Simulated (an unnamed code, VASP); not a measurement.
## MoS2: VASP beside the unnamed code

The input INCAR:

```
ALGO = Normal
EDIFF = 1E-6
EDIFFG = -0.02
ENCUT = 600
GGA = PE
IBRION = 2
ISIF = 3
ISMEAR = 0
IVDW = 12
LASPH = True
LCHARG = False
LREAL = False
LWAVE = False
NELM = 60
NSW = 90
PREC = Accurate
SIGMA = 0.1
```

KPOINTS

```
k-points
0
Gamma
  12 12 12
```

The input POSCAR:

```
MoS2
1.0
    1.5709877215      0.9070101839      5.9683048880
   -1.5709877215      0.9070101839      5.9683048880
    0.0000000000     -1.8140203678      5.9683048880
Mo S
1 2
Direct
    0.0000000000      0.0000000000      0.0000000000
    0.7558003610      0.7558003610      0.7558003610
    0.2441996390      0.2441996390      0.2441996390
```

Input for the unnamed code:

```yaml
crystal:
  lattice:
    - [1.5709877215, 0.9070101839, 5.968304888]
    - [-1.5709877215, 0.9070101839, 5.968304888]
    - [0.0, -1.8140203678, 5.968304888]
  atoms:
    - { symbol: Mo, position: [0.0, 0.0, 0.0] }
    - { symbol: S, position: [0.755800361, 0.755800361, 0.755800361] }
    - { symbol: S, position: [0.244199639, 0.244199639, 0.244199639] }
basis:
  ecutwfc: 420
kpoints:
  mp_grid: { grid: [12, 12, 12] }
hamiltonian:
  xc: pbe
  dispersion: d3bj
scf:
  occupations: { method: gaussian, width: 0.1 }
output:
  forces: true
  stress: true
  eigenvalues: true
  write_density: true
  write_potential: true
  elf: true
  volumetric_format: npy
relax:
  adjacent_minimum: "off"
  f_tol: 0.02
  max_steps: 70
  cell: { stress_tol: 0.1 }
```

Alike in both runs: task relaxation of cell and atoms; functional PBE; dispersion D3(BJ); k mesh 12 × 12 × 12; occupations gaussian, width 0.1 eV; no spin polarisation.

|  | VASP | unnamed code |
| --- | --- | --- |
| version | VASP 6.6.1 | unnamed code |
| potentials or method | VASP PAW PBE potentials, release 64 (Mo_sv, S) | scalar-relativistic, plane waves, PAW |
| plane-wave cutoff (eV) | 600 | 420 |
| valence electrons in the cell | 26 | 26 |

VASP gave:

| Property | Result |
| --- | --- |
| gap on the k mesh at the Fermi level, each at its own relaxed structure (eV) | none |
| relaxed volume (Å³/atom) | 16.92 |
| relaxed length of the cell vector where the two differ most in proportion (Å) | 6.237 |

Question: Which values does the unnamed code return?

Answer: gap on the k mesh at the Fermi level, each at its own relaxed structure (eV): none; relaxed volume (Å³/atom): 16.89; relaxed length of the cell vector where the two differ most in proportion (Å): 6.221.

A gap of «none» marks a metal or a gap that the smearing closes.

Time and hardware:

|  | VASP | unnamed code |
| --- | --- | --- |
| wall time | not given | 22 s |
| run on | 1 core | 2 threads |
| processor | Intel Xeon 8259CL | Arm Neoverse V1 |
| launch command | `mpirun -np 1 vasp_std > vasp.out` | `dft run input.yaml --threads 2 --pin off --max-ram 5120MiB --backend cpu --events-out ev --progress --plain --runs-dir out` |

Each run was timed once on a host shared with other jobs, which can slow it. The unnamed code's time covers its whole relaxation, of 4 steps. The unnamed code was a development build.
